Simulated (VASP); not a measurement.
# Mn3Sb (Fm-3m) in VASP: single point with PBEsol

Aim: the single point of Mn3Sb with PBEsol.

All numbers are computed with VASP 6.6.1; they aren't measurements. Logs are shortened: lines on timing, memory, paths and dates and some standing lists are left out, and cuts for length are marked.

## 1. The cell of the first run

It takes space group Fm-3m (No. 225, cubic). Conventional cell: a = 5.988 Å, b = 5.988 Å, c = 5.988 Å, α = 90.00°, β = 90.00°, γ = 90.00°. Within 3.4 Å of Mn (site symmetry -43m) lie 4 Sb at 2.59 Å and 10 Mn at 2.59 to 2.99 Å. Mn (site symmetry m-3m) has 8 Mn at 2.59 Å and 6 Sb at 2.99 Å within 3.4 Å. Within 3.4 Å of Sb (site symmetry m-3m) lie 14 Mn at 2.59 to 2.99 Å.

## 2. Single point, PBEsol, collinear spin, ferrimagnetic start

INCAR reads:

```
PREC = Accurate ; ENCUT = 520
EDIFF = 1E-7 ; ISMEAR = 0
SIGMA = 0.05 ; LREAL = False
LASPH = True ; NELM = 150
ALGO = Normal ; ISIF = 2
LWAVE = False ; LCHARG = False
ISPIN = 2 ; MAGMOM = -4 -4 4 0
LORBIT = 11 ; LMAXMIX = 4
GGA = PS ; NBANDS = 34
```

KPOINTS reads:

```
regular mesh
0
Gamma
  12 12 12
```

POSCAR reads:

```
Mn3Sb
1.0
    0.0000000000      2.9941220000      2.9941220000
    2.9941220000      0.0000000000      2.9941220000
    2.9941220000      2.9941220000      0.0000000000
Mn Sb
3 1
Direct
    0.7500000000      0.7500000000      0.7500000000
    0.2500000000      0.2500000000      0.2500000000
    0.0000000000      0.0000000000      0.0000000000
    0.5000000000      0.5000000000      0.5000000000
```

Potentials or basis: VASP PAW PBE potentials, release 64 (Mn_pv, Sb).

On the command line:

```sh
> cat potpaw_PBE.64/Mn_pv/POTCAR potpaw_PBE.64/Sb/POTCAR > POTCAR
> mpirun -np 1 vasp_std > vasp.out
```

OUTCAR:

```text
PREC = Accurate
   ENCUT = 520
   EDIFF = 1E-7
   ISMEAR = 0
   LREAL = False
   LASPH = True
   NELM = 150
   ISIF = 2
   ISPIN = 2
   LORBIT = 11
   GGA = PS

 ion  position               nearest neighbor table
   1  0.750  0.750  0.750-   4 2.59   4 2.59   3 2.59   3 2.59   4 2.59   3 2.59   4 2.59   3 2.59
                             2 2.99   2 2.99   2 2.99   2 2.99   2 2.99   2 2.99
   2  0.250  0.250  0.250-   3 2.59   3 2.59   4 2.59   4 2.59   4 2.59   4 2.59   3 2.59   3 2.59
                             1 2.99   1 2.99   1 2.99   1 2.99   1 2.99   1 2.99
   3  0.000  0.000  0.000-   1 2.59   1 2.59   2 2.59   2 2.59   2 2.59   2 2.59   1 2.59   1 2.59
                             4 2.99   4 2.99   4 2.99   4 2.99   4 2.99   4 2.99
   4  0.500  0.500  0.500-   2 2.59   2 2.59   1 2.59   1 2.59   2 2.59   1 2.59   2 2.59   1 2.59
                             3 2.99   3 2.99   3 2.99   3 2.99   3 2.99   3 2.99

  LATTYP: Found a face centered cubic cell.
 ALAT       =     5.9882440000

  Lattice vectors:

 A1 = (   0.0000000000,   2.9941220000,   2.9941220000)
 A2 = (   2.9941220000,   0.0000000000,   2.9941220000)
 A3 = (   2.9941220000,   2.9941220000,   0.0000000000)

Analysis of symmetry for initial positions (statically):
=====================================================================
 Subroutine PRICEL returns:
 Original cell was already a primitive cell.

 Routine SETGRP: Setting up the symmetry group for a
 face centered cubic supercell.

 Subroutine GETGRP returns: Found 48 space group operations
 (whereof 48 operations were pure point group operations)
 out of a pool of 48 trial point group operations.

The static configuration has the point symmetry O_h .

Analysis of symmetry for dynamics (positions and initial velocities):
=====================================================================
 Subroutine PRICEL returns:
 Original cell was already a primitive cell.

 Routine SETGRP: Setting up the symmetry group for a
 face centered cubic supercell.

 Subroutine GETGRP returns: Found 48 space group operations
 (whereof 48 operations were pure point group operations)
 out of a pool of 48 trial point group operations.

The dynamic configuration has the point symmetry O_h .

Analysis of structural, dynamic, and magnetic symmetry:
=====================================================================
 Subroutine PRICEL returns:
 Original cell was already a primitive cell.

 Routine SETGRP: Setting up the symmetry group for a
 face centered cubic supercell.

[... 131 lines left out ...]
  Thomas-Fermi vector in A             =   2.639330
   LORBIT       =     11    0 simple, 1 ext, 2 COOP (PROOUT), +10 PAW based schemes
   GGA     = PS    functional components
   LHFCALC =     F    Hartree Fock is set to
   AEXX    =    0.0000 exact exchange contribution
   IVDW    =     0    specifies the selected vdW correction
   LEPSILON=     F    determine dielectric tensor
   LRPA    =     F    only Hartree local field effects (RPA)
 spin polarized calculation
 Gauss-broadening in eV      SIGMA  =   0.05
  energy-cutoff  :      520.00
  volume of cell :       53.68
 maximum number of plane-waves:      1464
   NGX = 15   NGY = 15   NGZ = 15

 number of electron      43.9999960 magnetization      -0.2088144

 number of electron      43.9999957 magnetization       2.0018091

 Free energy of the ion-electron system (eV)
  ---------------------------------------------------
  ext. energy  EPLUGINS =         0.00000000
  ---------------------------------------------------
  free energy    TOTEN  =       -33.30675393 eV

  energy without entropy =      -33.30413898  energy(sigma->0) =      -33.30544646

 E-fermi :  11.0790     XC(G=0): -13.0583

 val. band max:       11.0689317377   @ k =  -0.3333   0.3333   0.1667
 cond. band min:      11.0859568631   @ k =   0.0000   0.0000   0.0000
 fundamental gap:      0.0170251254
 Fermi energy:        11.0789605493

 spin component 1

 k-point     1 :       0.0000    0.0000    0.0000
  band No.  band energies     occupation
      1     -38.3411      1.00000
      2     -38.3411      1.00000
      3     -38.3411      1.00000
      4     -36.3401      1.00000
      5     -36.3401      1.00000
      6     -36.3401      1.00000
[... 877 lines left out ...]
     33      20.2762      0.00000
     34      20.8407      0.00000

 [... further k-points ...]

 spin component 2

 k-point     1 :       0.0000    0.0000    0.0000
  band No.  band energies     occupation
      1     -36.8049      1.00000
      2     -36.8049      1.00000
      3     -36.8049      1.00000
      4     -36.7627      1.00000
      5     -36.7627      1.00000
      6     -36.7627      1.00000
[... 877 lines left out ...]
     33      20.4786      0.00000
     34      20.9736      0.00000

 [... further k-points ...]
[... 5 lines left out ...]
  --------------------------------------------------------------------------------------
  -------------------------------------------------------------------------------------
  Total       -2.8564360     -2.8564360     -2.8564360     -0.0000000      0.0000000     -0.0000000
  in kB      -85.2504354    -85.2504354    -85.2504354     -0.0000000      0.0000000     -0.0000000
  external PRESSURE =     -85.2504354 kB  Pullay stress =       0.0000000 kB

 VOLUME and BASIS-vectors are now :
 -----------------------------------------------------------------------------
  energy-cutoff  :      520.00
  volume of cell :       53.68
      direct lattice vectors                 reciprocal lattice vectors
     0.000000000  2.994122000  2.994122000    -0.166993863  0.166993863  0.166993863
     2.994122000  0.000000000  2.994122000     0.166993863 -0.166993863  0.166993863
     2.994122000  2.994122000  0.000000000     0.166993863  0.166993863 -0.166993863

 POSITION                                       TOTAL-FORCE (eV/Angst)
 -----------------------------------------------------------------------------------
      4.49118      4.49118      4.49118         0.000000      0.000000      0.000000
      1.49706      1.49706      1.49706        -0.000000     -0.000000     -0.000000
      0.00000      0.00000      0.00000         0.000000      0.000000      0.000000
      2.99412      2.99412      2.99412         0.000000      0.000000      0.000000
 -----------------------------------------------------------------------------------
    total drift:                               -0.000000     -0.000000      0.000000

  FREE ENERGIE OF THE ION-ELECTRON SYSTEM (eV)
  ---------------------------------------------------
  free  energy   TOTEN  =       -33.3067539343 eV

  energy  without entropy=      -33.3041389823  energy(sigma->0) =      -33.30544646

 total charge

# of ion       s       p       d       tot
------------------------------------------
    1        0.298   6.297   5.289  11.885
    2        0.298   6.297   5.289  11.885
    3        0.336   6.298   5.054  11.688
    4        1.053   1.362   0.143   2.558
--------------------------------------------------
tot          1.985  20.254  15.776  38.015

 magnetization (x)

# of ion       s       p       d       tot
------------------------------------------
    1       -0.006  -0.012  -0.462  -0.480
    2       -0.006  -0.012  -0.462  -0.480
    3        0.026   0.032   2.800   2.858
    4        0.020   0.021  -0.008   0.034
--------------------------------------------------
tot          0.034   0.028   1.869   1.932
```

It took 8.9 min on 1 thread of Intel Xeon (Emerald Rapids), shared host; peak memory 0.34 GiB.

Results:

```yaml
Free_energy: -33.3068 eV
Pressure: -8.5 GPa
Band_gap_on_the_k_mesh: zero (filled and empty bands overlap)
Net_moment: 2.00 μB per cell
Site_moments: Mn -0.48, +2.86 (each value once); Sb +0.03 μB
Valence_electrons_inside_the_program's_atomic_spheres: Mn 11.88, 11.69 (each value once); Sb 2.56
```

Caveat: the cell stands under tension; the PAW data sets were made with another functional, which shifts forces and pressure a little; spin-orbit coupling is left out, which moves the levels of the heavy elements.
